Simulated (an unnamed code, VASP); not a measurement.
C: VASP beside the unnamed code

```
C
1.0
     0.01336    2.12676    3.56176
     1.24128    0.00000    3.56637
     1.22792    2.12676    0.00460
C
2
Direct
  0.16670 0.83330 0.16670
  0.83330 0.16670 0.83330
```

Change from the starting cell: strain +0.0075 x Voigt [0, 0, 0, 0, 1, 0], atoms carried along.

Alike in both runs: task single point; functional r2SCAN; k mesh 14 × 14 × 14; occupations gaussian, width 0.05 eV; no spin polarisation.

```csv
,VASP,unnamed code
version,VASP 6.6.1,unnamed code
potentials or method,"VASP PAW PBE potentials, release 64 (C)","scalar-relativistic, plane waves, PAW"
plane-wave cutoff (eV),520,500
valence electrons in the cell,8,8
```

|  | VASP | unnamed code | unnamed code less VASP |
| --- | --- | --- | --- |
| gap on the k mesh at the Fermi level (eV) | 0.64 | 0.64 | -0.001 |
| least direct gap on the mesh (eV) | 0.76 | 0.76 | -0.001 |
| pressure (GPa) | 0.6 | 0.0 | -0.64 |
| traceless stress, the component that is largest in VASP (GPa) | -0.73 | 0.02 | +0.748 |

VASP's potentials were made for PBE, not for r2SCAN. The functional is the same, so the differences come from potentials, cutoffs and numerics.

Time and hardware:

|  | VASP | unnamed code |
| --- | --- | --- |
| wall time | not given | 13 s |
| run on | 1 core | 1 thread |
| processor | Intel Xeon 6975P-C (Granite Rapids) | Intel Xeon at 2.7 GHz |
| launch command | `mpirun -np 1 vasp_std > vasp.out` | `dft run input.yaml --threads 1 --pin off --max-ram 2560MiB --backend cpu --events-out ev --progress --plain --runs-dir out` |

Each run was timed once on a shared host, so it is rough. A time includes anything else that the run computed. The unnamed code was a development build. These times show the scale of the cost.
